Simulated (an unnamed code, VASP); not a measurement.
**Two plane-wave programs on MgO**

Contents of INCAR:

```
PREC     = Accurate       # precision mode
ENCUT    = 520            # plane-wave cutoff, eV
EDIFF    = 1E-6           # SCF threshold, eV
ISMEAR   = 0              # smearing method
SIGMA    = 0.02           # smearing width, eV
LREAL    = False          # projectors in reciprocal space
LASPH    = True           # aspherical terms in the spheres
NELM     = 120            # most SCF steps
ALGO     = Normal         # electronic algorithm
ISIF     = 2              # what is computed and relaxed
LWAVE    = False          # write WAVECAR
LCHARG   = True           # write CHGCAR
LDIPOL   = True         
IDIPOL   = 3            
DIPOL    = 0.5 0.5 0.500
LELF     = True           # ELF
LVHAR    = True         
LVACPOTAV= True         
NBANDS   = 11             # bands
GGA_COMPAT= False        
NELMDL   = -8
```

The input KPOINTS:

```
regular mesh
0
Gamma
  9 9 1
```

POSCAR

```
MgO
1.0
    3.2910000000      0.0000000000      0.0000000000
   -1.6455000000      2.8500896038      0.0000000000
    0.0000000000      0.0000000000     28.0000000000
Mg O
1 1
Direct
    0.3333333333      0.6666666667      0.5000000000
    0.6666666667      0.3333333333      0.5000000000
```

Input for the unnamed code:

```yaml
crystal:
  lattice:
    - [3.291, 0.0, 0.0]
    - [-1.6455, 2.8500896038, 0.0]
    - [0.0, 0.0, 28.0]
  atoms:
    - { symbol: Mg, position: [0.3333333333, 0.6666666667, 0.5] }
    - { symbol: O, position: [0.6666666667, 0.3333333333, 0.5] }
  periodic: [true, true, false]
basis:
  ecutwfc: 420
kpoints:
  mp_grid: { grid: [9, 9, 1] }
hamiltonian:
  xc: lda
scf:
  occupations: { method: gaussian, width: 0.02 }
output:
  forces: true
  stress: true
  eigenvalues: true
```

Alike in both runs: task single point; functional LDA; k mesh 9 × 9 × 1; occupations gaussian, width 0.02 eV; no spin polarisation.

|  | VASP | unnamed code |
| --- | --- | --- |
| version | VASP 6.6.1 | unnamed code |
| potentials or method | VASP PAW LDA potentials, release 64 (Mg, O), cutoff 520 eV | scalar-relativistic, plane waves, PAW |
| valence electrons in the cell | 8 | 16 |

```tsv
	VASP	unnamed code	unnamed code less VASP
gap on the k mesh at the Fermi level (eV)	3.40	3.40	+0.003
least direct gap on the mesh (eV)	3.75	3.75	-0.002
```

LDA's correlation is that of Perdew and Zunger in VASP and of Perdew and Wang (1992) in the unnamed code. VASP's potentials hold 8 valence electrons a cell and the unnamed code's 16, so a difference there can come from the potentials and not from the codes.

Run times:

|  | unnamed code | VASP |
| --- | --- | --- |
| wall time | 0.64 s | not given |
| run on | 4 threads | 1 core |
| processor | Intel Xeon 6975P-C (Granite Rapids) | Intel Xeon Platinum 8559C (Emerald Rapids) |
| launch command | `dft run input.yaml --threads 4 --pin off --max-ram 12288MiB --backend cpu --events-out ev --progress --plain --runs-dir out` | `mpirun -np 1 vasp_std > vasp.out` |

Each time is that of a single run on a shared host, so it is rough. A run may also have computed things that aren't shown. The unnamed code was a development build. These times show the scale of the cost.
